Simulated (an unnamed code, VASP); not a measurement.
Given: the input of a run of VASP 6.6.1 on LiBr.

The input INCAR:

```
ALGO = Normal
EDIFF = 1E-6
ENCUT = 750
GGA = CA
GGA_COMPAT = F
ISIF = 2
ISMEAR = -1
LASPH = T
LCHARG = F
LREAL = F
LWAVE = F
NBANDS = 12
NELM = 120
PREC = Accurate
SIGMA = 0.05
```

Contents of KPOINTS:

```
k-points
0
Gamma
  8 8 8
```

The input POSCAR:

```
LiBr
1.0
    0.0000000000      2.6944985299      2.6944985299
    2.6944985299      0.0000000000      2.6944985299
    2.6944985299      2.6944985299      0.0000000000
Br Li
1 1
Direct
    0.5000000000      0.5000000000      0.5000000000
    0.0000000000      0.0000000000      0.0000000000
```

Potentials or basis: VASP PAW LDA potentials, release 64 (Br, Li_sv).

Command:

```console
$ cat potpaw_LDA.64/Br/POTCAR potpaw_LDA.64/Li_sv/POTCAR > POTCAR
$ mpirun -np 1 vasp_std > vasp.out
```

Problem. Translate it to the unnamed code. Potentials there: unnamed-code PAW.

Solution. As run (the cutoff follows the program's own potentials):

File input.yaml:

```yaml
crystal:
  lattice:
    - [0.0, 2.6944985299, 2.6944985299]
    - [2.6944985299, 0.0, 2.6944985299]
    - [2.6944985299, 2.6944985299, 0.0]
  atoms:
    - { symbol: Br, position: [0.5, 0.5, 0.5] }
    - { symbol: Li, position: [0.0, 0.0, 0.0] }
hamiltonian:
  xc: lda
  pseudopotentials: { kind: paw }
kpoints:
  mp_grid: { grid: [8, 8, 8] }
scf:
  occupations: { method: fermi_dirac, width: 0.05 }
output:
  forces: true
  stress: true
  eigenvalues: true
```

Potentials or basis: unnamed-code PAW.

Run with:

```sh
$ dft run input.yaml --threads 1 --pin off --max-ram 3584MiB --backend cpu --events-out ev --progress --plain --runs-dir out
```

Both were run:

|  | VASP | unnamed code | unnamed code less VASP |
| --- | --- | --- | --- |
| gap on the k mesh at the Fermi level (eV) | 4.94 | 4.93 | -0.017 |
| least direct gap on the mesh (eV) | 4.94 | 4.93 | -0.017 |
| pressure (GPa) | -1.4 | -1.3 | +0.02 |

LDA's correlation is that of Perdew and Zunger in VASP and of Perdew and Wang (1992) in the unnamed code.

Run times:

- unnamed code: 0.88 s of wall time on 1 thread of an Intel Xeon at 2.3 GHz, started by `dft run input.yaml --threads 1 --pin off --max-ram 3584MiB --backend cpu --events-out ev --progress --plain --runs-dir out`.

Each run was timed once on a shared host, so it is rough. A time includes anything else that the run computed. The unnamed code was a development build. These times show the scale of the cost.
